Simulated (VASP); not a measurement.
# Si (a cell with a defect) in VASP: single point with PBEsol

Aim: the single point of Si (a cell with a defect) with PBEsol.

Everything below comes from runs of VASP 6.6.1. Logs are shortened: lines on timing, memory, paths and dates and some standing lists are left out, and cuts for length are marked.

## (1) The cell of the first run

The cell holds a defect, 63 atoms: a = 10.866 Å, b = 10.866 Å, c = 10.866 Å, α = 90.00°, β = 90.00°, γ = 90.00°.

## (2) Single point, PBEsol

Contents of INCAR:

```
SYSTEM = Si
PREC = Accurate
ENCUT = 400
EDIFF = 1E-6
ISMEAR = -1
SIGMA = 0.05
LREAL = Auto
LASPH = .TRUE.
NELM = 120
ALGO = Normal
ISIF = 2
LWAVE = .FALSE.
LCHARG = .TRUE.
GGA = PS
LELF = .TRUE.
LVHAR = .TRUE.
NELECT = 254.0
ISYM = 0
NBANDS = 163
GGA_COMPAT = .FALSE.
```

Contents of KPOINTS:

```
Automatic mesh
0
Gamma
  1 1 1
  0.25 0.25 0.25
```

Contents of POSCAR:

```
Si
1.0
   10.8655790000      0.0000000000      0.0000000000
    0.0000000000     10.8655790000      0.0000000000
    0.0000000000      0.0000000000     10.8655790000
Si
63
Direct
    0.0002320000      0.0005510000      0.0007850000
    0.0002590000      0.9994790000      0.5024430000
    0.9993730000      0.5007900000      0.9991250000
    0.9995670000      0.5005950000      0.5001820000
    0.5020310000      0.9998280000      0.0006060000
    0.4997260000      0.0003620000      0.5004670000
    0.4995200000      0.5006750000      0.0002920000
    0.1270620000      0.1236940000      0.1270330000
    0.1289460000      0.1279840000      0.6235590000
    0.1251270000      0.6253830000      0.1258020000
    0.1236960000      0.6258180000      0.6279600000
    0.6230280000      0.1278540000      0.1293950000
    0.6234110000      0.1308770000      0.6234770000
    0.6269560000      0.6248420000      0.1257890000
    0.5995420000      0.5887600000      0.6003000000
    0.2517110000      0.2497140000      0.0013030000
    0.2584740000      0.2616440000      0.5078560000
    0.2510870000      0.7510640000      0.0015980000
    0.2578460000      0.7393770000      0.5008820000
    0.7492130000      0.2493280000      0.0007170000
    0.7431850000      0.2604600000      0.4966090000
    0.7487580000      0.7516220000      0.9986690000
    0.7398330000      0.7376490000      0.5068420000
    0.3769130000      0.3746090000      0.1277230000
    0.3891000000      0.4102120000      0.6093350000
    0.3770090000      0.8723450000      0.1305630000
    0.3779770000      0.8710750000      0.6261140000
    0.8764870000      0.3743310000      0.1249140000
    0.8735870000      0.3760930000      0.6261750000
    0.8743780000      0.8755720000      0.1257380000
    0.8695690000      0.8722520000      0.6219170000
    0.2546230000      0.0018940000      0.2549210000
    0.2517880000      0.9995020000      0.7487510000
    0.2512250000      0.5004250000      0.2521400000
    0.2502600000      0.4990290000      0.7506220000
    0.7480900000      0.9989690000      0.2521950000
    0.7473860000      0.0008930000      0.7481640000
    0.7509920000      0.4973550000      0.2506090000
    0.7441470000      0.5041770000      0.7444610000
    0.3783100000      0.1330390000      0.3785060000
    0.3766140000      0.1285890000      0.8717400000
    0.3876520000      0.5947020000      0.3918650000
    0.3755480000      0.6271460000      0.8742660000
    0.8721460000      0.1273550000      0.3767220000
    0.8739910000      0.1245980000      0.8743640000
    0.8733770000      0.6266180000      0.3759340000
    0.8720740000      0.6244810000      0.8732120000
    0.0008430000      0.2491050000      0.2514250000
    0.0005530000      0.2495420000      0.7497970000
    0.0007310000      0.7509160000      0.2517500000
    0.9970530000      0.7521900000      0.7502040000
    0.5083340000      0.2615460000      0.2593290000
    0.4968680000      0.2623330000      0.7416220000
    0.4995210000      0.7379350000      0.2604110000
    0.5064380000      0.7380810000      0.7407430000
    0.1264030000      0.3744440000      0.3769380000
    0.1254960000      0.3745740000      0.8762080000
    0.1296490000      0.8727740000      0.3772290000
    0.1252570000      0.8758570000      0.8750470000
    0.6114620000      0.4078190000      0.3906480000
    0.6256630000      0.3764800000      0.8740240000
    0.6250600000      0.8707710000      0.3787340000
    0.6213160000      0.8721930000      0.8705900000
```

Potentials or basis: VASP PAW PBE potentials, release 64 (Si).

Run with:

```sh
$ cat potpaw_PBE.64/Si/POTCAR > POTCAR
$ mpirun -np 1 vasp_std > vasp.out
```

OUTCAR:

```text
SYSTEM = Si
   PREC = Accurate
   ENCUT = 400
   EDIFF = 1E-6
   ISMEAR = -1
   LREAL = Auto
   LASPH = .TRUE.
   NELM = 120
   ISIF = 2
   GGA = PS
   NELECT = 254.0
   ISYM = 0

 ion  position               nearest neighbor table
   1  0.000  0.001  0.001-  59 2.36  30 2.36   8 2.36  45 2.36
   2  0.000  0.999  0.502-  31 2.37   9 2.37  58 2.39  44 2.39
   3  0.999  0.501  0.999-  28 2.35  57 2.35  47 2.36  10 2.37
   4  1.000  0.501  0.500-  56 2.36  46 2.36  29 2.36  11 2.37
   5  0.502  1.000  0.001-  63 2.37  12 2.37  26 2.40  41 2.40
   6  0.500  0.000  0.500-  40 2.36  62 2.36  27 2.36  13 2.37
   7  0.500  0.501  0.000-  24 2.36  43 2.36  61 2.36  14 2.37
   8  0.127  0.124  0.127-  48 2.36   1 2.36  16 2.36  32 2.37
   9  0.129  0.128  0.624-  49 2.36  33 2.36   2 2.37  17 2.38
  10  0.125  0.625  0.126-  18 2.36  50 2.36   3 2.37  34 2.37
  11  0.124  0.626  0.628-  51 2.35  19 2.36  35 2.36   4 2.37
  12  0.623  0.128  0.129-  20 2.36  36 2.36   5 2.37  52 2.38
  13  0.623  0.131  0.623-  21 2.36  53 2.36   6 2.37  37 2.38
  14  0.627  0.625  0.126-  22 2.36  54 2.36  38 2.36   7 2.37
  15  0.600  0.589  0.600-  39 2.40  23 2.44  55 2.45  25 3.00  60 3.01
  16  0.252  0.250  0.001-  41 2.36  57 2.36   8 2.36  24 2.36
  17  0.258  0.262  0.508-  56 2.36  40 2.37   9 2.38  25 2.42
  18  0.251  0.751  0.002-  43 2.36  10 2.36  26 2.36  59 2.37
  19  0.258  0.739  0.501-  11 2.36  27 2.37  58 2.42  42 2.42
  20  0.749  0.249  0.001-  45 2.36  12 2.36  28 2.36  61 2.37
  21  0.743  0.260  0.497-  29 2.36  13 2.36  44 2.40  60 2.44
  22  0.749  0.752  0.999-  14 2.36  47 2.36  63 2.36  30 2.36
  23  0.740  0.738  0.507-  46 2.36  62 2.36  31 2.39  15 2.44
  24  0.377  0.375  0.128-  34 2.36   7 2.36  16 2.36  52 2.36
  25  0.389  0.410  0.609-  35 2.36  17 2.42  53 2.45  15 3.00  42 3.10
  26  0.377  0.872  0.131-  18 2.36  32 2.36   5 2.40  54 2.43
  27  0.378  0.871  0.626-   6 2.36  55 2.36  33 2.37  19 2.37
  28  0.876  0.374  0.125-  38 2.35   3 2.35  48 2.36  20 2.36
  29  0.874  0.376  0.626-  39 2.36  21 2.36   4 2.36  49 2.37
  30  0.874  0.876  0.126-   1 2.36  36 2.36  22 2.36  50 2.37
  31  0.870  0.872  0.622-  51 2.36  37 2.37   2 2.37  23 2.39
[... 30 lines left out ...]
  62  0.625  0.871  0.379-  23 2.36   6 2.36  54 2.37  36 2.37
  63  0.621  0.872  0.871-  22 2.36   5 2.37  37 2.37  55 2.38

IMPORTANT INFORMATION: All symmetrisations will be switched off!
NOSYMM: (Re-)initialisation of all symmetry stuff for point group C_1.

----------------------------------------------------------------------------------------

                                     Primitive cell

  volume of cell :    1282.7990

  direct lattice vectors                    reciprocal lattice vectors
    10.865579000  0.000000000  0.000000000     0.092033752  0.000000000  0.000000000
     0.000000000 10.865579000  0.000000000     0.000000000  0.092033752  0.000000000
[... 199 lines left out ...]
   EMIN   =  10.00;   EMAX   =-10.00  energy-range for DOS
   EFERMI =   0.00;   METHOD = LEGACY
   ISMEAR =    -1;   SIGMA  =   0.05  broadening in eV -4-tet -1-fermi 0-gaus
   EFERMI_NEDOS =   21; number of points for ismear=-14 and -15
   IALGO  =     38    algorithm
   IMIX   =      4    mixing-type and parameters
     AMIX     =   0.40;   BMIX     =  1.00
     AMIX_MAG =   1.60;   BMIX_MAG =  1.00
  volume/ion in A,a.u.               =      20.36       137.41
  Fermi-wavevector in a.u.,A,eV,Ry     =   0.954186  1.803151 12.387718  0.910472
  Thomas-Fermi vector in A             =   2.082910
   LORBIT       =      0    0 simple, 1 ext, 2 COOP (PROOUT), +10 PAW based schemes
   GGA     = PS    functional components
   LHFCALC =     F    Hartree Fock is set to
   AEXX    =    0.0000 exact exchange contribution
   IVDW    =     0    specifies the selected vdW correction
   LEPSILON=     F    determine dielectric tensor
   LRPA    =     F    only Hartree local field effects (RPA)
 non-spin polarized calculation
  energy-cutoff  :      400.00
  volume of cell :     1282.80
 maximum number of plane-waves:     23294
 NGX is ok and might be reduce to    70

 number of electron     253.9999989 magnetization

 Free energy of the ion-electron system (eV)
  ---------------------------------------------------
  ext. energy  EPLUGINS =         0.00000000
  ---------------------------------------------------
  free energy    TOTEN  =      -346.73367151 eV

  energy without entropy =     -346.67762094  energy(sigma->0) =     -346.70564622

 E-fermi :   6.0242     XC(G=0):  -9.5394

 val. band max:        5.9266275357   @ k =  -0.2500   0.2500   0.2500
 cond. band min:       6.1187244195   @ k =   0.2500  -0.2500   0.2500
 fundamental gap:      0.1920968837
 Fermi energy:         6.0242328557

 k-point     1 :       0.2500    0.2500    0.2500
  band No.  band energies     occupation
      1      -6.0681      2.00000
      2      -5.5372      2.00000
      3      -5.5352      2.00000
      4      -5.5037      2.00000
      5      -5.0275      2.00000
      6      -5.0232      2.00000
[... 557 lines left out ...]
    138       7.4198      0.00000
    139       7.4977      0.00000
 [bands above 139 left out]

------------------------ aborting loop because EDIFF is reached ----------------------------------------

  FORCE on cell =-STRESS in cart. coord.  units (eV):
  Direction    XX          YY          ZZ          XY          YZ          ZX
  --------------------------------------------------------------------------------------
  -------------------------------------------------------------------------------------
  Total        8.9878733     -0.3750525      8.1999817      0.4074049      1.4437767     -1.4652258
  in kB       11.2255830     -0.4684292     10.2415300      0.5088365      1.8032335     -1.8300229
  external PRESSURE =       6.9995613 kB  Pullay stress =       0.0000000 kB

 VOLUME and BASIS-vectors are now :
 -----------------------------------------------------------------------------
  energy-cutoff  :      400.00
  volume of cell :     1282.80
      direct lattice vectors                 reciprocal lattice vectors
    10.865579000  0.000000000  0.000000000     0.092033752  0.000000000  0.000000000
     0.000000000 10.865579000  0.000000000     0.000000000  0.092033752  0.000000000
     0.000000000  0.000000000 10.865579000     0.000000000  0.000000000  0.092033752

 POSITION                                       TOTAL-FORCE (eV/Angst)
 -----------------------------------------------------------------------------------
      0.00252      0.00599      0.00853        -0.005509      0.019987     -0.000218
      0.00281     10.85992      5.45933        -0.001544      0.045730     -0.299286
     10.85877      5.44137     10.85607         0.004687      0.010219      0.010664
     10.86087      5.43925      5.43477         0.009958      0.030779      0.050602
      5.45486     10.86371      0.00658        -0.334933      0.041541     -0.004029
      5.42981      0.00393      5.43786         0.045240      0.035969      0.043813
[... 55 lines left out ...]
      6.79164      9.46143      4.11516        -0.057813     -0.052872     -0.044334
      6.75096      9.47688      9.45946         0.217932      0.002217     -0.000976
 -----------------------------------------------------------------------------------
    total drift:                               -0.001265      0.007629      0.001363

  FREE ENERGIE OF THE ION-ELECTRON SYSTEM (eV)
  ---------------------------------------------------
  free  energy   TOTEN  =      -346.7336715127 eV

  energy  without entropy=     -346.6776209361  energy(sigma->0) =     -346.70564622
```

It took 22 min on 1 thread of Oxide Virtual Turin-like, shared host; peak memory 0.85 GiB.

What came out:

```
Free energy   : -346.7337 eV
Largest force : 0.338 eV/Å
```

Forces on the atoms (eV/Å):
```
Si  -0.006  0.020  0.000
Si  -0.002  0.046 -0.299
Si   0.005  0.010  0.011
Si   0.010  0.031  0.051
Si  -0.335  0.042 -0.004
Si   0.045  0.036  0.044
Si   0.056  0.026  0.013
Si   0.019  0.002  0.012
Si  -0.030 -0.042  0.114
Si  -0.004 -0.063 -0.012
Si   0.027 -0.028 -0.038
Si   0.136 -0.042 -0.030
Si   0.004 -0.046  0.011
Si  -0.040 -0.024  0.023
Si   0.164  0.012  0.171
Si   0.010 -0.013 -0.003
Si   0.027  0.033 -0.183
Si  -0.009  0.058  0.012
Si  -0.071  0.113 -0.220
Si  -0.008  0.061  0.003
Si   0.003  0.050 -0.109
Si   0.012 -0.015  0.019
Si  -0.024 -0.018 -0.113
Si  -0.034 -0.020 -0.020
Si   0.179 -0.088  0.006
Si   0.221 -0.047  0.041
Si  -0.042 -0.059 -0.069
Si  -0.011 -0.050 -0.009
Si   0.012 -0.055 -0.012
Si   0.011 -0.021  0.005
Si  -0.003 -0.007  0.204
Si  -0.050  0.031 -0.052
Si   0.033  0.033  0.040
Si  -0.040  0.049 -0.039
Si   0.046  0.078 -0.006
Si   0.024  0.031  0.041
Si  -0.036  0.013 -0.039
Si  -0.026  0.107  0.056
Si   0.001 -0.004  0.006
Si  -0.022 -0.038 -0.014
Si   0.140 -0.034 -0.008
Si   0.141  0.067  0.101
Si  -0.045 -0.062 -0.009
Si  -0.005 -0.034  0.101
Si   0.022 -0.042  0.019
Si   0.000 -0.061 -0.041
Si  -0.010  0.061 -0.016
Si  -0.007 -0.003  0.022
Si   0.004  0.049 -0.007
Si   0.013  0.054 -0.008
Si   0.024 -0.012  0.009
Si  -0.203  0.034  0.028
Si  -0.157  0.027  0.029
Si  -0.236  0.104 -0.074
Si  -0.122 -0.034 -0.038
Si  -0.022 -0.029 -0.035
Si  -0.006 -0.030 -0.005
Si   0.039 -0.044  0.210
Si   0.011 -0.021  0.006
Si   0.017 -0.083  0.147
Si  -0.012 -0.058  0.003
Si  -0.058 -0.053 -0.044
Si   0.218  0.002 -0.001
```

Caveat: the cell carries a net charge on a neutralising background, which shifts energy and pressure; the cell is charged against a uniform background, so pressure and absolute levels hang on convention; the PAW data sets were made with another functional, which shifts forces and pressure a little.
